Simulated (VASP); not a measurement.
# BP (v_ha.b) in VASP: single point with PBE+D3(BJ)

Aim: the single point of BP (v_ha.b) with PBE+D3(BJ).

Program: VASP 6.6.1. These are calculated values, not measurements. Logs are shortened: lines on timing, memory, paths and dates and some standing lists are left out, and cuts for length are marked.

## Step 1: The cell of the first run

The cell holds a slab with vacuum, 2 atoms: a = 3.091 Å, b = 3.091 Å, c = 18.200 Å, α = 90.00°, β = 90.00°, γ = 120.00°.

## Step 2: Single point, PBE+D3(BJ)

INCAR reads:

```
ALGO = Normal
DIPOL = 0.5 0.5 0.604
EDIFF = 1E-6
ENCUT = 420
GGA = PE
GGA_COMPAT = F
IDIPOL = 3
ISIF = 2
ISMEAR = 0
IVDW = 12
LASPH = T
LCHARG = F
LDIPOL = T
LREAL = F
LWAVE = F
NBANDS = 11
NELM = 120
NELMDL = -8
PREC = Accurate
SIGMA = 0.04
```

KPOINTS reads:

```
k-points
0
Gamma
  12 12 1
```

POSCAR reads:

```
BP
1.0
    3.0912745583      0.0000000000      0.0000000000
   -1.5456372792      2.6771222976      0.0000000000
    0.0000000000      0.0000000000     18.2000000000
B P
1 1
Direct
    0.0000000000      0.0000000000      0.6039788286
    0.6666666667      0.3333333333      0.6036477851
```

Potentials or basis: VASP PAW PBE potentials, release 64 (B, P).

Run with:

```bash
> cat potpaw_PBE.64/B/POTCAR potpaw_PBE.64/P/POTCAR > POTCAR
> mpirun -np 1 vasp_std > vasp.out
```

OUTCAR:

```text
EDIFF = 1E-6
   ENCUT = 420
   GGA = PE
   ISIF = 2
   ISMEAR = 0
   IVDW = 12
   LASPH = T
   LREAL = F
   NELM = 120
   NELMDL = -8
   PREC = Accurate
 IVDW          = 12

 ion  position               nearest neighbor table
   1  0.000  0.000  0.604-   2 1.78   2 1.78   2 1.78
   2  0.667  0.333  0.604-   1 1.78   1 1.78   1 1.78

  LATTYP: Found a hexagonal cell.
 ALAT       =     3.0912745583
 C/A-ratio  =     5.8875391547

  Lattice vectors:

 A1 = (   3.0912745583,   0.0000000000,   0.0000000000)
 A2 = (  -1.5456372792,   2.6771222976,   0.0000000000)
 A3 = (   0.0000000000,   0.0000000000,  18.2000000000)

Analysis of symmetry for initial positions (statically):
=====================================================================
 Subroutine PRICEL returns:
 Original cell was already a primitive cell.

 Routine SETGRP: Setting up the symmetry group for a
 hexagonal supercell.

 Subroutine GETGRP returns: Found  6 space group operations
 (whereof  6 operations were pure point group operations)
 out of a pool of 24 trial point group operations.

The static configuration has the point symmetry C_3v.

Analysis of symmetry for dynamics (positions and initial velocities):
=====================================================================
 Subroutine PRICEL returns:
 Original cell was already a primitive cell.

 Routine SETGRP: Setting up the symmetry group for a
 hexagonal supercell.

 Subroutine GETGRP returns: Found  6 space group operations
 (whereof  6 operations were pure point group operations)
 out of a pool of 24 trial point group operations.

The dynamic configuration has the point symmetry C_3v.

 Subroutine INISYM returns: Found  6 space group operations
 (whereof  6 operations are pure point group operations),
 and found     1 'primitive' translations

----------------------------------------------------------------------------------------

                                     Primitive cell

  volume of cell :     150.6181

  direct lattice vectors                    reciprocal lattice vectors
     3.091274558  0.000000000  0.000000000     0.323491162  0.186767710  0.000000000
    -1.545637279  2.677122298  0.000000000     0.000000000  0.373535419  0.000000000
     0.000000000  0.000000000 18.200000000     0.000000000  0.000000000  0.054945055

  length of vectors
     3.091274558  3.091274558 18.200000000     0.373535419  0.373535419  0.054945055

  position of ions in fractional coordinates (direct lattice)
     0.000000000  0.000000000  0.603978829
     0.666666667  0.333333333  0.603647785

  ion indices of the primitive-cell ions
   primitive index   ion index
                 1           1
                 2           2

----------------------------------------------------------------------------------------

 KPOINTS: k-points

Automatic generation of k-mesh.
 Grid dimensions read from file:
 generate k-points for:   12   12    1

 Generating k-lattice:

  Cartesian coordinates                     Fractional coordinates (reciprocal lattice)
     0.026957597  0.015563976  0.000000000     0.083333333  0.000000000  0.000000000
     0.000000000  0.031127952  0.000000000     0.000000000  0.083333333  0.000000000
     0.000000000  0.000000000  0.054945055     0.000000000  0.000000000  1.000000000

  Length of vectors
     0.031127952  0.031127952  0.054945055

  Shift w.r.t. Gamma in fractional coordinates (k-lattice)
     0.000000000  0.000000000  0.000000000

 Subroutine IBZKPT returns following result:
 ===========================================

 Found     19 irreducible k-points:

 Following reciprocal coordinates:
            Coordinates               Weight
  0.000000  0.000000  0.000000      1.000000
  0.083333  0.000000  0.000000      6.000000
  0.166667  0.000000  0.000000      6.000000
  0.250000  0.000000  0.000000      6.000000
  0.333333  0.000000  0.000000      6.000000
  0.416667  0.000000  0.000000      6.000000
[... 11 lines left out ...]
  0.333333  0.250000  0.000000     12.000000
  0.333333  0.333333  0.000000      2.000000
   k-points           NKPTS =     19   k-points in BZ     NKDIM =     19   number of bands    NBANDS=     11
   number of dos      NEDOS =    301   number of ions     NIONS =      2
   total plane-waves  NPLWV =  72576
   dimension x,y,z NGX =    24 NGY =   24 NGZ =  126
   dimension x,y,z NGXF=    48 NGYF=   48 NGZF=  252
   ions per type =               1   1
   NGX,Y,Z   is equivalent  to a cutoff of  12.91, 12.91, 11.51 a.u.
   NGXF,Y,Z  is equivalent  to a cutoff of  25.81, 25.81, 23.02 a.u.
 SYSTEM =  unknown system
   PREC   = accura    normal or accurate (medium, high low for compatibility)
   ISTART =      0    job   : 0-new  1-cont  2-samecut
   ICHARG =      2    charge: 1-file 2-atom 10-const
   ISPIN  =      1    spin polarized calculation?
   LNONCOLLINEAR =      F non collinear calculations
   LSORBIT =      F    spin-orbit coupling
   LASPH  =      T    aspherical Exc in radial PAW
   ENCUT  =  420.0 eV  30.87 Ry    5.56 a.u.   5.17  5.17 30.41*2*pi/ulx,y,z
   NELM   =    120;   NELMIN=  2; NELMDL= -8     # of ELM steps
   EDIFF  = 0.1E-05   stopping-criterion for ELM
   LREAL  =      F    real-space projection
   EDIFFG = 0.1E-04   stopping-criterion for IOM
   NSW    =      0    number of steps for IOM
   IBRION =     -1    ionic relax: 0-MD 1-quasi-New 2-CG
   NFREE  =      0    steps in history (QN), initial steepest desc. (CG)
   ISIF   =      2    stress and relaxation
   ISYM   =      2    0-nonsym 1-usesym 2-fastsym
   POTIM  = 0.5000    time-step for ionic-motion
   TEBEG  =    0.0;   TEEND  =   0.0 temperature during run
   PSTRESS=    0.0 pullay stress
   NELECT =       8.0000    total number of electrons
   NUPDOWN=      -1.0000    fix difference up-down
   EMIN   =  10.00;   EMAX   =-10.00  energy-range for DOS
   EFERMI =   0.00;   METHOD = LEGACY
   ISMEAR =     0;   SIGMA  =   0.04  broadening in eV -4-tet -1-fermi 0-gaus
   EFERMI_NEDOS =   21; number of points for ismear=-14 and -15
   IALGO  =     38    algorithm
   IMIX   =      4    mixing-type and parameters
     AMIX     =   0.40;   BMIX     =  1.00
     AMIX_MAG =   1.60;   BMIX_MAG =  1.00
  volume/ion in A,a.u.               =      75.31       508.21
  Fermi-wavevector in a.u.,A,eV,Ry     =   0.615383  1.162906  5.152482  0.378697
  Thomas-Fermi vector in A             =   1.672734
   LORBIT       =      0    0 simple, 1 ext, 2 COOP (PROOUT), +10 PAW based schemes
   GGA     = PE    functional components
   LHFCALC =     F    Hartree Fock is set to
   AEXX    =    0.0000 exact exchange contribution
   IVDW    =    12    specifies the selected vdW correction
   LEPSILON=     F    determine dielectric tensor
   LRPA    =     F    only Hartree local field effects (RPA)
 non-spin polarized calculation
 Gauss-broadening in eV      SIGMA  =   0.04
  energy-cutoff  :      420.00
  volume of cell :      150.62
 maximum number of plane-waves:      2961
 NGX is ok and might be reduce to    24
   NGX = 11   NGY = 11   NGZ = 61

 dipolmoment           0.000000      0.000000     -0.000000 electrons x Angstroem

 number of electron       7.9999999 magnetization

 dipolmoment           0.000000      0.000000      0.000226 electrons x Angstroem

 Free energy of the ion-electron system (eV)
  ---------------------------------------------------
  ext. energy  EPLUGINS =         0.00000000
  ---------------------------------------------------
  free energy    TOTEN  =       -12.00746284 eV

  energy without entropy =      -12.00746284  energy(sigma->0) =      -12.00746284

 E-fermi :  -2.8332     XC(G=0):  -2.4040

 val. band max:       -3.0680794652   @ k =   0.3333   0.3333   0.0000
 cond. band min:      -2.3006066481   @ k =   0.3333   0.3333   0.0000
 fundamental gap:      0.7674728171
 Fermi energy:        -2.8332143819

 k-point     1 :       0.0000    0.0000    0.0000
  band No.  band energies     occupation
      1     -17.3849      2.00000
      2      -7.7370      2.00000
      3      -4.6594      2.00000
      4      -4.6594      2.00000
      5       0.4419      0.00000
      6       1.6523      0.00000
      7       1.9228      0.00000
      8       1.9228      0.00000
      9       1.9989      0.00000
     10       3.3424      0.00000
     11       3.3996      0.00000

 k-point     2 :       0.0833    0.0000    0.0000
  band No.  band energies     occupation
      1     -17.2697      2.00000
      2      -7.6115      2.00000
      3      -5.2039      2.00000
      4      -4.8879      2.00000
      5       0.5733      0.00000
      6       1.7521      0.00000
      7       1.7950      0.00000
      8       2.1528      0.00000
      9       2.3969      0.00000
     10       3.4844      0.00000
     11       3.6108      0.00000

 k-point     3 :       0.1667    0.0000    0.0000
  band No.  band energies     occupation
      1     -16.9267      2.00000
      2      -7.2378      2.00000
      3      -6.5166      2.00000
      4      -5.4110      2.00000
      5       0.9215      0.00000
      6       1.4190      0.00000
      7       2.2207      0.00000
      8       2.5878      0.00000
      9       3.6515      0.00000
     10       3.8902      0.00000
     11       4.0902      0.00000
[... 197 lines left out ...]
 k-point    18 :       0.3333    0.2500    0.0000
  band No.  band energies     occupation
      1     -13.8179      2.00000
      2     -11.1887      2.00000
      3      -9.3345      2.00000
      4      -3.6726      2.00000
      5      -1.7542      0.00000
      6       3.6289      0.00000
      7       3.8691      0.00000
      8       5.2355      0.00000
      9       6.5077      0.00000
     10       7.0877      0.00000
     11       7.3878      0.00000

 k-point    19 :       0.3333    0.3333    0.0000
  band No.  band energies     occupation
      1     -13.5066      2.00000
      2     -11.2304      2.00000
      3      -9.8652      2.00000
      4      -3.0681      2.00000
      5      -2.3006      0.00000
      6       3.2192      0.00000
      7       4.6468      0.00000
      8       5.7515      0.00000
      9       7.1802      0.00000
     10       8.2591      0.00000
     11       8.3144      0.00000

------------------------ aborting loop because EDIFF is reached ----------------------------------------

 vacuum level on the upper side and lower side of the slab       (xc-potential included)        -0.218        -0.224

 Edisp (eV)   -0.27734

 E8    (eV) :    -0.1087

  FORCE on cell =-STRESS in cart. coord.  units (eV):
  Direction    XX          YY          ZZ          XY          YZ          ZX
  --------------------------------------------------------------------------------------
  -------------------------------------------------------------------------------------
  Total       4.09901     4.09901    -0.00587    -0.00000     0.00000     0.00000
  in kB      43.60256    43.60256    -0.06247    -0.00000     0.00000     0.00000
  external pressure =       29.05 kB  Pullay stress =        0.00 kB

 VOLUME and BASIS-vectors are now :
 -----------------------------------------------------------------------------
  energy-cutoff  :      420.00
  volume of cell :      150.62
      direct lattice vectors                 reciprocal lattice vectors
     3.091274558  0.000000000  0.000000000     0.323491162  0.186767710  0.000000000
    -1.545637279  2.677122298  0.000000000     0.000000000  0.373535419  0.000000000
     0.000000000  0.000000000 18.200000000     0.000000000  0.000000000  0.054945055

 POSITION                                       TOTAL-FORCE (eV/Angst)
 -----------------------------------------------------------------------------------
      0.00000      0.00000     10.99241        -0.000000     -0.000000     -0.010412
      1.54564      0.89237     10.98639         0.000000      0.000000      0.010412
 -----------------------------------------------------------------------------------
    total drift:                                0.000000     -0.000000      0.000010

  FREE ENERGIE OF THE ION-ELECTRON SYSTEM (eV)
  ---------------------------------------------------
  free  energy   TOTEN  =       -12.2848027647 eV

  energy  without entropy=      -12.2848027647  energy(sigma->0) =      -12.28480276

 vacuum level on the upper side and lower side of the slab         1.738         1.732
```

Wall time 55 s (1 thread of Intel Xeon 8259CL, shared host); peak memory 0.25 GiB.

What came out:

* Free energy: -12.2848 eV
* Largest force: 0.010 eV/Å
* Band gap on the k mesh: 0.77 eV, direct
* Dispersion energy per atom: -0.139 eV

Forces on the atoms (eV/Å):
```
B    0.000  0.000 -0.010
P    0.000  0.000  0.010
```

Levels at points of the mesh, in eV from the valence-band top:
| k point | band 1 | band 2 | band 3 | band 4 | band 5 | band 6 | band 7 | band 8 | band 9 |
| --- | --- | --- | --- | --- | --- | --- | --- | --- | --- |
| (0.00, 0.00, 0.00) | -14.32 | -4.67 | -1.59 | -1.59 | 3.51 | 4.72 | 4.99 | 4.99 | 5.07 |
| (0.50, 0.00, 0.00) | -11.18 | -8.76 | -3.78 | -1.22 | 1.36 | 3.21 | 7.96 | 8.93 | 9.62 |
